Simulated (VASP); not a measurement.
# BeH2 (P4mm) in VASP: a series of runs

Runs on BeH2. Level: PBE. Tasks: single point.

Program: VASP 6.6.1. These are calculated values, not measurements. Logs are shortened: lines on timing, memory, paths and dates and some standing lists are left out, and cuts for length are marked.

### 1 The cell of the first run

The structure is tetragonal, space group P4mm (No. 99). Conventional cell: a = 3.582 Å, b = 3.582 Å, c = 3.069 Å, α = 90.00°, β = 90.00°, γ = 90.00°. Be (site symmetry 2mm) has 4 H at 1.49 Å within 2.0 Å. Within 2.0 Å of H (site symmetry m) lie 2 Be at 1.49 Å and 4 H at 1.69 to 1.89 Å.

### 2 Single point, PBE

The input, INCAR:

```
SYSTEM = BeH2
PREC = Accurate ; ENCUT = 600
EDIFF = 1E-6 ; ISMEAR = 0
SIGMA = 0.15 ; LREAL = .False.
LASPH = .True. ; NELM = 120
ALGO = Normal ; ISIF = 2
LWAVE = .False. ; LCHARG = .True.
GGA = PE ; LELF = .True.
LVHAR = .True. ; NBANDS = 13
GGA_COMPAT = .False.
```

The input, KPOINTS:

```
regular mesh
0
Gamma
  3 3 3
  0 0 0
```

The input, POSCAR:

```
BeH2
1.0
    3.5815233284      0.0000000000      0.0000000000
    0.0000000000      3.5815233284      0.0000000000
    0.0000000000      0.0000000000      3.0694273642
Be H
2 4
Direct
    0.5000000000      0.0000000000      0.9715703949
    0.0000000000      0.5000000000      0.9715703949
    0.7362092895      0.7362092895      0.7146880776
    0.2637907105      0.2637907105      0.7146880776
    0.2637907105      0.7362092895      0.7146880776
    0.7362092895      0.2637907105      0.7146880776
```

Potentials or basis: VASP PAW PBE potentials, release 64 (Be, H).

Started as:

```console
> cat potpaw_PBE.64/Be/POTCAR potpaw_PBE.64/H/POTCAR > POTCAR
> mpirun -np 1 vasp_std > vasp.out
```

OUTCAR:

```text
SYSTEM = BeH2
   PREC = Accurate
   ENCUT = 600
   EDIFF = 1E-6
   ISMEAR = 0
   LREAL = .False.
   LASPH = .True.
   NELM = 120
   ISIF = 2
   GGA = PE

 ion  position               nearest neighbor table
   1  0.500  0.000  0.972-   3 1.49   4 1.49   5 1.49   6 1.49
   2  0.000  0.500  0.972-   3 1.49   4 1.49   5 1.49   6 1.49
   3  0.736  0.736  0.715-   1 1.49   2 1.49
   4  0.264  0.264  0.715-   1 1.49   2 1.49
   5  0.264  0.736  0.715-   1 1.49   2 1.49
   6  0.736  0.264  0.715-   1 1.49   2 1.49

  LATTYP: Found a simple tetragonal cell.
 ALAT       =     3.5815233284
 C/A-ratio  =     0.8570172753

  Lattice vectors:

 A1 = (   3.5815233284,   0.0000000000,   0.0000000000)
 A2 = (   0.0000000000,   3.5815233284,   0.0000000000)
 A3 = (   0.0000000000,   0.0000000000,   3.0694273642)

Analysis of symmetry for initial positions (statically):
=====================================================================
 Subroutine PRICEL returns:
 Original cell was already a primitive cell.

 Routine SETGRP: Setting up the symmetry group for a
 simple tetragonal supercell.

 Subroutine GETGRP returns: Found  8 space group operations
 (whereof  8 operations were pure point group operations)
 out of a pool of 16 trial point group operations.

The static configuration has the point symmetry C_4v.

Analysis of symmetry for dynamics (positions and initial velocities):
=====================================================================
 Subroutine PRICEL returns:
 Original cell was already a primitive cell.

 Routine SETGRP: Setting up the symmetry group for a
 simple tetragonal supercell.

 Subroutine GETGRP returns: Found  8 space group operations
 (whereof  8 operations were pure point group operations)
 out of a pool of 16 trial point group operations.

The dynamic configuration has the point symmetry C_4v.

 Subroutine INISYM returns: Found  8 space group operations
 (whereof  8 operations are pure point group operations),
 and found     1 'primitive' translations

----------------------------------------------------------------------------------------

                                     Primitive cell

  volume of cell :      39.3725

  direct lattice vectors                    reciprocal lattice vectors
     3.581523328  0.000000000  0.000000000     0.279210802  0.000000000  0.000000000
     0.000000000  3.581523328  0.000000000     0.000000000  0.279210802  0.000000000
     0.000000000  0.000000000  3.069427364     0.000000000  0.000000000  0.325793668
[... 89 lines left out ...]
   EFERMI_NEDOS =   21; number of points for ismear=-14 and -15
   IALGO  =     38    algorithm
   IMIX   =      4    mixing-type and parameters
     AMIX     =   0.40;   BMIX     =  1.00
     AMIX_MAG =   1.60;   BMIX_MAG =  1.00
  volume/ion in A,a.u.               =       6.56        44.28
  Fermi-wavevector in a.u.,A,eV,Ry     =   0.962440  1.818749 12.602962  0.926292
  Thomas-Fermi vector in A             =   2.091900
   LORBIT       =      0    0 simple, 1 ext, 2 COOP (PROOUT), +10 PAW based schemes
   GGA     = PE    functional components
   LHFCALC =     F    Hartree Fock is set to
   AEXX    =    0.0000 exact exchange contribution
   IVDW    =     0    specifies the selected vdW correction
   LEPSILON=     F    determine dielectric tensor
   LRPA    =     F    only Hartree local field effects (RPA)
 non-spin polarized calculation
 Gauss-broadening in eV      SIGMA  =   0.15
  energy-cutoff  :      600.00
  volume of cell :       39.37
 maximum number of plane-waves:      1326
 NGX is ok and might be reduce to    30
   NGX = 15   NGY = 15   NGZ = 13

 number of electron       7.9999999 magnetization

 Free energy of the ion-electron system (eV)
  ---------------------------------------------------
  ext. energy  EPLUGINS =         0.00000000
  ---------------------------------------------------
  free energy    TOTEN  =       -17.85270856 eV

  energy without entropy =      -17.82884410  energy(sigma->0) =      -17.84077633

 E-fermi :   2.3442     XC(G=0):  -9.1727

 val. band max:        2.3104863664   @ k =   0.3333   0.3333   0.3333
 cond. band min:       2.7146863929   @ k =   0.3333   0.0000   0.0000
 fundamental gap:      0.4042000265
 Fermi energy:         2.3442497154

 k-point     1 :       0.0000    0.0000    0.0000
  band No.  band energies     occupation
      1      -9.0889      2.00000
      2      -2.0692      2.00000
      3      -2.0692      2.00000
      4       4.2785      0.00000
      5       5.2573      0.00000
      6       6.7074      0.00000
      7       7.0328      0.00000
      8      10.2498      0.00000
      9      11.1214      0.00000
     10      11.1214      0.00000
     11      11.8806      0.00000
     12      14.4742      0.00000
     13      14.4742      0.00000
[... 66 lines left out ...]
  band No.  band energies     occupation
      1      -6.0827      2.00000
      2      -3.1585      2.00000
      3      -2.8196      2.00000
      4       0.0041      2.00000
      5       2.3105      1.24976
      6       4.7636      0.00000
      7       6.2332      0.00000
      8       9.0420      0.00000
      9      11.8940      0.00000
     10      13.5041      0.00000
     11      15.4376      0.00000
     12      16.8039      0.00000
     13      16.9170      0.00000

------------------------ aborting loop because EDIFF is reached ----------------------------------------

  FORCE on cell =-STRESS in cart. coord.  units (eV):
  Direction    XX          YY          ZZ          XY          YZ          ZX
  --------------------------------------------------------------------------------------
  -------------------------------------------------------------------------------------
  Total        0.0808489      0.0808489     -0.1664330      0.0000000     -0.0000000      0.0000000
  in kB        3.2899683      3.2899683     -6.7726263      0.0000000     -0.0000000      0.0000000
  external PRESSURE =      -0.0642299 kB  Pullay stress =       0.0000000 kB

 VOLUME and BASIS-vectors are now :
 -----------------------------------------------------------------------------
  energy-cutoff  :      600.00
  volume of cell :       39.37
      direct lattice vectors                 reciprocal lattice vectors
     3.581523328  0.000000000  0.000000000     0.279210802  0.000000000  0.000000000
     0.000000000  3.581523328  0.000000000     0.000000000  0.279210802  0.000000000
     0.000000000  0.000000000  3.069427364     0.000000000  0.000000000  0.325793668

 POSITION                                       TOTAL-FORCE (eV/Angst)
 -----------------------------------------------------------------------------------
      1.79076      0.00000      2.98216         0.000000      0.000000      0.007456
      0.00000      1.79076      2.98216         0.000000      0.000000      0.007456
      2.63675      2.63675      2.19368         0.003512      0.003512     -0.003728
      0.94477      0.94477      2.19368        -0.003512     -0.003512     -0.003728
      0.94477      2.63675      2.19368        -0.003512      0.003512     -0.003728
      2.63675      0.94477      2.19368         0.003512     -0.003512     -0.003728
 -----------------------------------------------------------------------------------
    total drift:                               -0.000000      0.000000      0.000696

  FREE ENERGIE OF THE ION-ELECTRON SYSTEM (eV)
  ---------------------------------------------------
  free  energy   TOTEN  =       -17.8527085636 eV

  energy  without entropy=      -17.8288441020  energy(sigma->0) =      -17.84077633
```

It took 10 s on 1 thread of Intel Xeon 8259CL, shared host; peak memory 0.15 GiB.

Results:

```yaml
Free_energy: -17.8527 eV
Pressure: 0.0 GPa
Largest_force: 0.007 eV/Å
Band_gap_on_the_k_mesh: zero (band 4 reaches 4.28 eV, above the bottom of band 5 at 2.31 eV)
```

Forces in eV/Å, atoms in the order of the input:
```
Be   0.000  0.000  0.007
Be   0.000  0.000  0.007
H    0.004  0.004 -0.004
H   -0.004 -0.004 -0.004
H   -0.004  0.004 -0.004
H    0.004 -0.004 -0.004
```

Caveat: the k points lie up to 0.68 Å⁻¹ apart.

### 3 Single point, PBE

The input, INCAR:

```
PREC = Accurate
ENCUT = 600
EDIFF = 1E-6
ISMEAR = 0
SIGMA = 0.15
LREAL = F
LASPH = T
NELM = 120
ALGO = Normal
ISIF = 2
LWAVE = F
LCHARG = F
GGA = PE
NBANDS = 9
GGA_COMPAT = F
```

The input, KPOINTS:

```
Automatic mesh
0
Gamma
  5 5 4
```

The input, POSCAR:

```
BeH2
1.0
    2.8430269585      0.0000000000      0.0000000000
    0.0000000000      2.8430269585      0.0000000000
    0.0000000000      0.0000000000      2.5231035728
Be H
1 2
Direct
    0.5000000000      0.5000000000      0.0942133154
    0.0000000000      0.5000000000      0.9211947923
    0.5000000000      0.0000000000      0.9211947923
```

Potentials or basis: VASP PAW PBE potentials, release 64 (Be, H).

Started as:

```console
> cat potpaw_PBE.64/Be/POTCAR potpaw_PBE.64/H/POTCAR > POTCAR
> mpirun -np 1 vasp_std > vasp.out
```

It took 5.6 s on 1 thread of Intel Xeon 8259CL, shared host; peak memory 0.13 GiB.

It converged, with:

- Free energy: -9.2725 eV
- Pressure: 0.1 GPa
- Largest force: 0.005 eV/Å
- Band gap on the k mesh: zero (band 2 reaches 3.91 eV, above the bottom of band 3 at 1.71 eV)

Forces on the atoms (eV/Å):
```
Be   0.000  0.000  0.005
H    0.000  0.000 -0.003
H    0.000  0.000 -0.003
```

Levels at points of the mesh, in eV from the Fermi level:
| k point | band 1 | band 2 | band 3 | band 4 | band 5 |
| --- | --- | --- | --- | --- | --- |
| (0.00, 0.00, 0.00) | -10.36 | 1.59 | 5.73 | 5.73 | 8.46 |
| (0.00, 0.00, 0.50) | -7.32 | -2.20 | 3.28 | 8.34 | 8.34 |

Caveat: the k points lie up to 0.62 Å⁻¹ apart.
